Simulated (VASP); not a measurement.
# MgO in VASP: a series of runs

MgO is run at these levels: PBE; tasks: single point.

Everything below comes from runs of VASP 6.6.1. Logs are shortened: lines on timing, memory, paths and dates and some standing lists are left out, and cuts for length are marked.

## 1. The cell of the first run

The cell holds a slab with vacuum, 2 atoms: a = 3.434 Å, b = 3.434 Å, c = 28.000 Å, α = 90.00°, β = 90.00°, γ = 120.00°.

## 2. Single point, PBE

Contents of INCAR:

```
SYSTEM = MgO
PREC = Accurate
ENCUT = 520
EDIFF = 1E-6
ISMEAR = 0
SIGMA = 0.02
LREAL = .False.
LASPH = .True.
NELM = 120
ALGO = Normal
ISIF = 2
LWAVE = .False.
LCHARG = .False.
LDIPOL = .True.
IDIPOL = 3
DIPOL = 0.5 0.5 0.500
GGA = PE
NBANDS = 11
GGA_COMPAT = .False.
NELMDL = -8
```

Contents of KPOINTS:

```
Automatic mesh
0
Gamma
  9 9 1
  0 0 0
```

Contents of POSCAR:

```
MgO
1.0
    3.4340000000      0.0000000000      0.0000000000
   -1.7170000000      2.9739312366      0.0000000000
    0.0000000000      0.0000000000     28.0000000000
Mg O
1 1
Direct
    0.3333333333      0.6666666667      0.5025535714
    0.6666666667      0.3333333333      0.4974464286
```

Potentials or basis: VASP PAW PBE potentials, release 64 (Mg, O).

Command:

```console
cat potpaw_PBE.64/Mg/POTCAR potpaw_PBE.64/O/POTCAR > POTCAR
mpirun -np 1 vasp_std > vasp.out
```

OUTCAR:

```text
SYSTEM = MgO
   PREC = Accurate
   ENCUT = 520
   EDIFF = 1E-6
   ISMEAR = 0
   LREAL = .False.
   LASPH = .True.
   NELM = 120
   ISIF = 2
   GGA = PE
   NELMDL = -8

 ion  position               nearest neighbor table
   1  0.333  0.667  0.503-   2 1.99   2 1.99   2 1.99
   2  0.667  0.333  0.497-   1 1.99   1 1.99   1 1.99

  LATTYP: Found a hexagonal cell.
 ALAT       =     3.4340000000
 C/A-ratio  =     8.1537565521

  Lattice vectors:

 A1 = (   3.4340000000,   0.0000000000,   0.0000000000)
 A2 = (  -1.7170000000,   2.9739312366,   0.0000000000)
 A3 = (   0.0000000000,   0.0000000000,  28.0000000000)

Analysis of symmetry for initial positions (statically):
=====================================================================
 Subroutine PRICEL returns:
 Original cell was already a primitive cell.

 Routine SETGRP: Setting up the symmetry group for a
 hexagonal supercell.

 Subroutine GETGRP returns: Found  6 space group operations
 (whereof  6 operations were pure point group operations)
 out of a pool of 24 trial point group operations.

The static configuration has the point symmetry C_3v.

Analysis of symmetry for dynamics (positions and initial velocities):
=====================================================================
 Subroutine PRICEL returns:
 Original cell was already a primitive cell.

 Routine SETGRP: Setting up the symmetry group for a
 hexagonal supercell.

 Subroutine GETGRP returns: Found  6 space group operations
 (whereof  6 operations were pure point group operations)
 out of a pool of 24 trial point group operations.

The dynamic configuration has the point symmetry C_3v.

 Subroutine INISYM returns: Found  6 space group operations
 (whereof  6 operations are pure point group operations),
 and found     1 'primitive' translations

----------------------------------------------------------------------------------------

                                     Primitive cell

  volume of cell :     285.9494

  direct lattice vectors                    reciprocal lattice vectors
     3.434000000  0.000000000  0.000000000     0.291205591  0.168127626  0.000000000
    -1.717000000  2.973931237  0.000000000     0.000000000  0.336255253  0.000000000
     0.000000000  0.000000000 28.000000000     0.000000000  0.000000000  0.035714286

  length of vectors
     3.434000000  3.434000000 28.000000000     0.336255253  0.336255253  0.035714286

  position of ions in fractional coordinates (direct lattice)
     0.333333333  0.666666667  0.502553571
     0.666666667  0.333333333  0.497446429

  ion indices of the primitive-cell ions
   primitive index   ion index
                 1           1
                 2           2

----------------------------------------------------------------------------------------

 KPOINTS: Automatic mesh

Automatic generation of k-mesh.
 Grid dimensions read from file:
 generate k-points for:    9    9    1

 Generating k-lattice:

  Cartesian coordinates                     Fractional coordinates (reciprocal lattice)
     0.032356177  0.018680847  0.000000000     0.111111111  0.000000000  0.000000000
     0.000000000  0.037361695  0.000000000     0.000000000  0.111111111  0.000000000
     0.000000000  0.000000000  0.035714286     0.000000000  0.000000000  1.000000000

  Length of vectors
     0.037361695  0.037361695  0.035714286

  Shift w.r.t. Gamma in fractional coordinates (k-lattice)
     0.000000000  0.000000000  0.000000000

 Subroutine IBZKPT returns following result:
 ===========================================

 Found     12 irreducible k-points:

 Following reciprocal coordinates:
            Coordinates               Weight
  0.000000  0.000000  0.000000      1.000000
  0.111111 -0.000000  0.000000      6.000000
  0.222222  0.000000  0.000000      6.000000
  0.333333 -0.000000  0.000000      6.000000
  0.444444  0.000000  0.000000      6.000000
  0.111111  0.111111  0.000000      6.000000
  0.222222  0.111111  0.000000     12.000000
  0.333333  0.111111  0.000000     12.000000
  0.444444  0.111111  0.000000      6.000000
  0.222222  0.222222  0.000000      6.000000
  0.333333  0.222222  0.000000     12.000000
  0.333333  0.333333  0.000000      2.000000
   k-points           NKPTS =     12   k-points in BZ     NKDIM =     12   number of bands    NBANDS=     11
   number of dos      NEDOS =    301   number of ions     NIONS =      2
   total plane-waves  NPLWV = 164640
   dimension x,y,z NGX =    28 NGY =   28 NGZ =  210
   dimension x,y,z NGXF=    56 NGYF=   56 NGZF=  420
   ions per type =               1   1
   NGX,Y,Z   is equivalent  to a cutoff of  13.56, 13.56, 12.47 a.u.
   NGXF,Y,Z  is equivalent  to a cutoff of  27.11, 27.11, 24.94 a.u.
 SYSTEM =  MgO
   PREC   = accura    normal or accurate (medium, high low for compatibility)
   ISTART =      0    job   : 0-new  1-cont  2-samecut
   ICHARG =      2    charge: 1-file 2-atom 10-const
   ISPIN  =      1    spin polarized calculation?
   LNONCOLLINEAR =      F non collinear calculations
   LSORBIT =      F    spin-orbit coupling
   LASPH  =      T    aspherical Exc in radial PAW
   ENCUT  =  520.0 eV  38.22 Ry    6.18 a.u.   6.38  6.38 52.06*2*pi/ulx,y,z
   NELM   =    120;   NELMIN=  2; NELMDL= -8     # of ELM steps
   EDIFF  = 0.1E-05   stopping-criterion for ELM
   LREAL  =      F    real-space projection
   EDIFFG = 0.1E-04   stopping-criterion for IOM
   NSW    =      0    number of steps for IOM
   IBRION =     -1    ionic relax: 0-MD 1-quasi-New 2-CG
   NFREE  =      0    steps in history (QN), initial steepest desc. (CG)
   ISIF   =      2    stress and relaxation
   ISYM   =      2    0-nonsym 1-usesym 2-fastsym
   POTIM  = 0.5000    time-step for ionic-motion
   TEBEG  =    0.0;   TEEND  =   0.0 temperature during run
   PSTRESS=    0.0 pullay stress
   NELECT =       8.0000    total number of electrons
   NUPDOWN=      -1.0000    fix difference up-down
   EMIN   =  10.00;   EMAX   =-10.00  energy-range for DOS
   EFERMI =   0.00;   METHOD = LEGACY
   ISMEAR =     0;   SIGMA  =   0.02  broadening in eV -4-tet -1-fermi 0-gaus
   EFERMI_NEDOS =   21; number of points for ismear=-14 and -15
   IALGO  =     38    algorithm
   IMIX   =      4    mixing-type and parameters
     AMIX     =   0.40;   BMIX     =  1.00
     AMIX_MAG =   1.60;   BMIX_MAG =  1.00
  volume/ion in A,a.u.               =     142.97       964.84
  Fermi-wavevector in a.u.,A,eV,Ry     =   0.496983  0.939162  3.360535  0.246992
  Thomas-Fermi vector in A             =   1.503228
   LORBIT       =      0    0 simple, 1 ext, 2 COOP (PROOUT), +10 PAW based schemes
   GGA     = PE    functional components
   LHFCALC =     F    Hartree Fock is set to
   AEXX    =    0.0000 exact exchange contribution
   IVDW    =     0    specifies the selected vdW correction
   LEPSILON=     F    determine dielectric tensor
   LRPA    =     F    only Hartree local field effects (RPA)
 non-spin polarized calculation
 Gauss-broadening in eV      SIGMA  =   0.02
  energy-cutoff  :      520.00
  volume of cell :      285.95
 maximum number of plane-waves:      7759
 NGX is ok and might be reduce to    28
   NGX = 13   NGY = 13   NGZ =105

 number of electron       7.9999997 magnetization

 dipolmoment           0.000000      0.000000     -0.070111 electrons x Angstroem

 Free energy of the ion-electron system (eV)
  ---------------------------------------------------
  ext. energy  EPLUGINS =         0.00000000
  ---------------------------------------------------
  free energy    TOTEN  =       -10.81847773 eV

  energy without entropy =      -10.81847773  energy(sigma->0) =      -10.81847773

 E-fermi :  -4.7986     XC(G=0):  -1.3394

 val. band max:       -4.8997417744   @ k =   0.3333   0.3333   0.0000
 cond. band min:      -2.0235173971   @ k =   0.0000   0.0000   0.0000
 fundamental gap:      2.8762243773
 Fermi energy:        -4.7985709332

 k-point     1 :       0.0000    0.0000    0.0000
  band No.  band energies     occupation
      1     -20.1072      2.00000
      2      -5.7650      2.00000
      3      -5.2853      2.00000
      4      -5.2853      2.00000
      5      -2.0235      0.00000
      6      -0.1702      0.00000
      7       0.2038      0.00000
      8       0.7608      0.00000
      9       1.1469      0.00000
     10       1.7315      0.00000
     11       1.8647      0.00000

 k-point     2 :       0.1111   -0.0000    0.0000
  band No.  band energies     occupation
      1     -20.0721      2.00000
      2      -5.7107      2.00000
      3      -5.5629      2.00000
      4      -5.3151      2.00000
      5      -1.6887      0.00000
      6       0.0542      0.00000
      7       0.4071      0.00000
      8       0.9443      0.00000
      9       1.3658      0.00000
     10       1.9320      0.00000
     11       2.0793      0.00000

 k-point     3 :       0.2222    0.0000    0.0000
  band No.  band energies     occupation
      1     -19.9816      2.00000
      2      -6.2138      2.00000
      3      -5.4581      2.00000
      4      -5.3888      2.00000
      5      -0.9164      0.00000
      6       0.6977      0.00000
      7       1.0000      0.00000
      8       1.4984      0.00000
      9       2.0121      0.00000
     10       2.5135      0.00000
     11       2.7248      0.00000
[... 99 lines left out ...]
 k-point    11 :       0.3333    0.2222    0.0000
  band No.  band energies     occupation
      1     -19.7758      2.00000
      2      -6.8202      2.00000
      3      -6.0593      2.00000
      4      -4.9461      2.00000
      5       1.7711      0.00000
      6       3.0589      0.00000
      7       3.5468      0.00000
      8       3.9719      0.00000
      9       4.3711      0.00000
     10       4.9237      0.00000
     11       5.0984      0.00000

 k-point    12 :       0.3333    0.3333    0.0000
  band No.  band energies     occupation
      1     -19.7574      2.00000
      2      -6.5076      2.00000
      3      -6.5062      2.00000
      4      -4.8997      2.00000
      5       2.5171      0.00000
      6       3.1227      0.00000
      7       3.9854      0.00000
      8       4.4065      0.00000
      9       4.6250      0.00000
     10       5.6415      0.00000
     11       5.7265      0.00000

------------------------ aborting loop because EDIFF is reached ----------------------------------------

 vacuum level on the upper side and lower side of the slab       (xc-potential included)        -0.617         0.603

  FORCE on cell =-STRESS in cart. coord.  units (eV):
  Direction    XX          YY          ZZ          XY          YZ          ZX
  --------------------------------------------------------------------------------------
  -------------------------------------------------------------------------------------
  Total       -2.6835002     -2.6835002     -0.1290443      0.0000000      0.0000000      0.0000000
  in kB      -15.0356763    -15.0356763     -0.7230366      0.0000000      0.0000000      0.0000000
  external PRESSURE =     -10.2647964 kB  Pullay stress =       0.0000000 kB

 VOLUME and BASIS-vectors are now :
 -----------------------------------------------------------------------------
  energy-cutoff  :      520.00
  volume of cell :      285.95
      direct lattice vectors                 reciprocal lattice vectors
     3.434000000  0.000000000  0.000000000     0.291205591  0.168127626  0.000000000
    -1.717000000  2.973931237  0.000000000     0.000000000  0.336255253  0.000000000
     0.000000000  0.000000000 28.000000000     0.000000000  0.000000000  0.035714286

 POSITION                                       TOTAL-FORCE (eV/Angst)
 -----------------------------------------------------------------------------------
     -0.00000      1.98262     14.07150        -0.000000      0.000000     -0.765513
      1.71700      0.99131     13.92850         0.000000     -0.000000      0.765513
 -----------------------------------------------------------------------------------
    total drift:                               -0.000001      0.000000     -0.000398

  FREE ENERGIE OF THE ION-ELECTRON SYSTEM (eV)
  ---------------------------------------------------
  free  energy   TOTEN  =       -10.8184777291 eV

  energy  without entropy=      -10.8184777291  energy(sigma->0) =      -10.81847773

 vacuum level on the upper side and lower side of the slab        -0.073         1.171
```

Run time: 100 s. Hardware: 1 thread of Intel Xeon 8481C, shared host; peak memory 0.42 GiB.

Results:

| Property | Result |
| --- | --- |
| Free energy | -10.8185 eV |
| Largest force | 0.766 eV/Å |
| Band gap on the k mesh | 2.88 eV (least direct gap 3.26 eV) |

Forces in eV/Å, atoms in the order of the input:
```
Mg   0.000  0.000 -0.766
O    0.000  0.000  0.766
```

Levels at points of the mesh, in eV from the valence-band top:
```
           k point  band 1  band 2  band 3  band 4  band 5  band 6  band 7  band 8  band 9
(0.00, 0.00, 0.00)  -15.21   -0.87   -0.39   -0.39    2.88    4.73    5.10    5.66    6.05
```

## 3. Single point, PBE

This run uses another cell than the first one.

INCAR, as its differences from that of step 2:

```diff
@@ -12,3 +12,3 @@
 LWAVE = .False.
-LCHARG = .False.
+LCHARG = .True.
 LDIPOL = .True.
@@ -17,2 +17,5 @@
 GGA = PE
+LELF = .True.
+LVHAR = .True.
+LVACPOTAV = .True.
 NBANDS = 11
```

KPOINTS is that of step 2.

Contents of POSCAR:

```
MgO
1.0
    3.2220000000      0.0000000000      0.0000000000
   -1.6110000000      2.7903338510      0.0000000000
    0.0000000000      0.0000000000     28.0000000000
Mg O
1 1
Direct
    0.3333333333      0.6666666667      0.5051071429
    0.6666666667      0.3333333333      0.4948928571
```

Potentials or basis: VASP PAW PBE potentials, release 64 (Mg, O).

Command:

```console
cat potpaw_PBE.64/Mg/POTCAR potpaw_PBE.64/O/POTCAR > POTCAR
mpirun -np 1 vasp_std > vasp.out
```

It took 77 s on 1 thread of Intel Xeon (Emerald Rapids), shared host; peak memory 0.34 GiB.

It converged, with:

```
Free energy            : -10.7524 eV
Largest force          : 1.285 eV/Å
Band gap on the k mesh : 2.73 eV (least direct gap 2.89 eV)
```

Forces in eV/Å, atoms in the order of the input:
```
Mg   0.000  0.000 -1.285
O    0.000  0.000  1.285
```

Levels at points of the mesh, in eV from the valence-band top:
| k point | band 1 | band 2 | band 3 | band 4 | band 5 | band 6 | band 7 | band 8 | band 9 |
| --- | --- | --- | --- | --- | --- | --- | --- | --- | --- |
| (0.00, 0.00, 0.00) | -15.37 | -1.15 | -0.16 | -0.16 | 2.73 | 4.43 | 4.93 | 5.76 | 6.47 |

## 4. Single point, PBE

This run uses another cell than the first one.

Contents of INCAR:

```
PREC = Accurate
ENCUT = 520
EDIFF = 1E-6
ISMEAR = 0
SIGMA = 0.02
LREAL = F
LASPH = T
NELM = 120
ALGO = Normal
ISIF = 2
LWAVE = F
LCHARG = T
LDIPOL = T
IDIPOL = 3
DIPOL = 0.5 0.5 0.500
GGA = PE
LELF = T
LVHAR = T
LVACPOTAV = T
NBANDS = 11
GGA_COMPAT = F
NELMDL = -8
```

Contents of KPOINTS:

```
regular mesh
0
Gamma
  9 9 1
```

Contents of POSCAR:

```
MgO
1.0
    3.3070000000      0.0000000000      0.0000000000
   -1.6535000000      2.8639460103      0.0000000000
    0.0000000000      0.0000000000     28.0000000000
Mg O
1 1
Direct
    0.3333333333      0.6666666667      0.5178571429
    0.6666666667      0.3333333333      0.4821428571
```

Command:

```console
cat potpaw_PBE.64/Mg/POTCAR potpaw_PBE.64/O/POTCAR > POTCAR
mpirun -np 1 vasp_std > vasp.out
```

Wall time 88 s (1 thread of Intel Xeon (Emerald Rapids), shared host); peak memory 0.39 GiB.

It converged, with:

```yaml
Free_energy: -8.6025 eV
Largest_force: 4.477 eV/Å
Band_gap_on_the_k_mesh: 0.15 eV
```

Forces in eV/Å, atoms in the order of the input:
```
Mg   0.000  0.000 -4.477
O    0.000  0.000  4.477
```

Levels at points of the mesh, in eV from the valence-band top:
```
           k point  band 2  band 3  band 4  band 5  band 6  band 7
(0.00, 0.00, 0.00)   -2.81    0.00    0.00    0.15    2.49    3.07
```

Caveat: semilocal functionals underestimate gaps, and a narrow one can read as zero.

## 5. Overview

```tsv
cell	gap on the mesh (eV)	largest force (eV/Å)
a = 3.434, b = 3.434, c = 28.000 Å, angles 90.0, 90.0, 120.0°, 2 atoms, atomic positions A	2.88	0.77
a = 3.222, b = 3.222, c = 28.000 Å, angles 90.0, 90.0, 120.0°, 2 atoms, atomic positions B	2.73	1.29
a = 3.307, b = 3.307, c = 28.000 Å, angles 90.0, 90.0, 120.0°, 2 atoms, atomic positions C	0.15	4.48
```

Alike in all rows: task single point; level PBE; potentials or basis VASP PAW PBE potentials, release 64 (Mg, O); no spin polarisation; k mesh 9 × 9 × 1; cutoff (eV) 520; smearing gaussian 0.02 eV.

Caveats: semilocal functionals underestimate gaps, and a narrow one can read as zero (at least some runs).

Total energies depend on the potentials used, so only differences within one code and one set of settings carry meaning.
